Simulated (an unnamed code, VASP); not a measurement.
## Two plane-wave programs on Co

```xyz
2
Lattice="2.4271 0.0000 0.0000 -1.2136 2.1020 0.0000 0.0000 0.0000 3.9126" Properties=species:S:1:pos:R:3 pbc="T T T"
Co    0.0000    1.4013    0.9782
Co    1.2136    0.7007    2.9345
```

Alike in both runs: task single point; functional r2SCAN; k mesh 15 × 15 × 8; occupations fermi-dirac, width 0.1 eV; no spin polarisation.

```csv
,VASP,unnamed code
version,VASP 6.6.1,unnamed code
potentials or method,"VASP PAW PBE potentials, release 64 (Co)","plane waves (500 eV) with PAW, scalar-relativistic"
plane-wave cutoff (eV),520,500
valence electrons in the cell,18,34
```

```csv
,VASP,unnamed code,unnamed code less VASP
pressure (GPa),0.2,-0.1,-0.24
"traceless stress, the component that is largest in VASP (GPa)",-0.07,-0.02,+0.055
```

VASP's potentials were made for PBE, not for r2SCAN. With one functional, cell and mesh, what is left measures potentials, basis and numerics. VASP's potentials hold 18 valence electrons a cell and the unnamed code's 34, so a difference there can come from the potentials and not from the codes.

Time and hardware:

|  | VASP | unnamed code |
| --- | --- | --- |
| wall time | not given | 2.7 s |
| run on | 1 core | 2 threads |
| processor | Intel Xeon Platinum 8259CL (Skylake/Cascade Lake) | AMD EPYC 9R14 (Zen 4) |
| launch command | `mpirun -np 1 vasp_std > vasp.out` | `dft run input.yaml --threads 2 --pin off --max-ram 5120MiB --backend cpu --events-out ev --progress --plain --runs-dir out` |

Each run was timed once on a shared host, so it is rough. A run may also have computed things that aren't shown. The unnamed code was a development build.
